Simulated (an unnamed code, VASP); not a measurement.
# One calculation of ZnS, two programs

The input POSCAR:

```
ZnS
1.0
    5.3890263863      0.0000000000      0.0000000000
    0.0000000000      2.6945131931     -2.6945131931
    0.0000000000      8.2603162747      8.2603162747
Zn S
6 6
Direct
    0.0000000000      0.0000000000      0.2446335106
    0.5000000000      0.5000000000      0.4077333910
    0.0000000000      0.0000000000      0.5708332715
    0.5000000000      0.5000000000      0.7339331519
    0.0000000000      0.0000000000      0.8970330323
    0.5000000000      0.5000000000      0.0815336302
    0.7500000000      0.0000000000      0.4077333910
    0.2500000000      0.5000000000      0.5708332715
    0.7500000000      0.0000000000      0.7339331519
    0.2500000000      0.5000000000      0.8970330323
    0.7500000000      0.0000000000      0.0815336302
    0.2500000000      0.5000000000      0.2446335106
```

File INCAR.step1:

```
SYSTEM = ZnS
PREC = Accurate
ENCUT = 520
ISMEAR = 0
SIGMA = 0.05
LREAL = .FALSE.
LASPH = .TRUE.
NELM = 80
NBANDS = 66
GGA = PE
ALGO = Normal
EDIFF = 1E-4
LWAVE = .TRUE.
LCHARG = .FALSE.
```

File INCAR.step2:

```
SYSTEM = ZnS
PREC = Accurate
ENCUT = 520
EDIFF = 1E-7
ISMEAR = 0
SIGMA = 0.05
LREAL = .FALSE.
LASPH = .TRUE.
NELM = 80
ALGO = Normal
ISIF = 2
LWAVE = .FALSE.
LCHARG = .TRUE.
METAGGA = R2SCAN
LMIXTAU = .TRUE.
LELF = .TRUE.
LVHAR = .TRUE.
NBANDS = 66
ISTART = 1
```

The input KPOINTS:

```
Automatic mesh
0
G
  4 6 2
  0 0 0
```

Input for the unnamed code:

```yaml
crystal:
  lattice:
    - [5.3890263863, 0.0, 0.0]
    - [0.0, 2.6945131931, -2.6945131931]
    - [0.0, 8.2603162747, 8.2603162747]
  atoms:
    - { symbol: Zn, position: [0.0, 0.0, 0.2446335106] }
    - { symbol: Zn, position: [0.5, 0.5, 0.407733391] }
    - { symbol: Zn, position: [0.0, 0.0, 0.5708332715] }
    - { symbol: Zn, position: [0.5, 0.5, 0.7339331519] }
    - { symbol: Zn, position: [0.0, 0.0, 0.8970330323] }
    - { symbol: Zn, position: [0.5, 0.5, 0.0815336302] }
    - { symbol: S, position: [0.75, 0.0, 0.407733391] }
    - { symbol: S, position: [0.25, 0.5, 0.5708332715] }
    - { symbol: S, position: [0.75, 0.0, 0.7339331519] }
    - { symbol: S, position: [0.25, 0.5, 0.8970330323] }
    - { symbol: S, position: [0.75, 0.0, 0.0815336302] }
    - { symbol: S, position: [0.25, 0.5, 0.2446335106] }
basis:
  ecutwfc: 500
kpoints:
  mp_grid: { grid: [4, 6, 2] }
hamiltonian:
  xc: r2scan
scf:
  occupations: { method: gaussian, width: 0.05 }
output:
  forces: true
  stress: true
  eigenvalues: true
```

Alike in both runs: task single point; functional r2SCAN; k mesh 4 × 6 × 2; occupations gaussian, width 0.05 eV; no spin polarisation.

|  | VASP | unnamed code |
| --- | --- | --- |
| version | VASP 6.6.1 | unnamed code |
| potentials or method | VASP PAW PBE potentials, release 64 (Zn, S) | scalar-relativistic, plane waves, PAW |
| plane-wave cutoff (eV) | 520 | 500 |
| valence electrons in the cell | 108 | 108 |

|  | VASP | unnamed code | unnamed code less VASP |
| --- | --- | --- | --- |
| gap on the k mesh at the Fermi level (eV) | 2.58 | 2.57 | -0.008 |
| least direct gap on the mesh (eV) | 2.58 | 2.57 | -0.008 |
| pressure (GPa) | -1.1 | -1.2 | -0.07 |
| traceless stress, the component that is largest in VASP (GPa) | -1.12 | -1.10 | +0.025 |
| rms of the force components (eV/Å) | 0.216 | 0.216 | +0.0007 |

VASP's potentials were made for PBE, not for r2SCAN. Atom by atom the forces differ by 0.005 eV/Å (rms over components). The functional is the same, so the differences come from potentials, cutoffs and numerics.

Cost of the runs:

|  | unnamed code | VASP |
| --- | --- | --- |
| wall time | 34 s | not given |
| run on | 2 threads | 1 core |
| processor | Intel Xeon Platinum 8259CL (Skylake/Cascade Lake) | Intel Xeon 8259CL |
| launch command | `dft run input.yaml --threads 2 --pin off --max-ram 5120MiB --backend cpu --events-out ev --progress --plain --runs-dir out` | `mpirun -np 1 vasp_std > vasp.out` |

Each time is that of a single run on a shared host, so it is rough. A time includes anything else that the run computed. The unnamed code was a development build. These times show the scale of the cost.
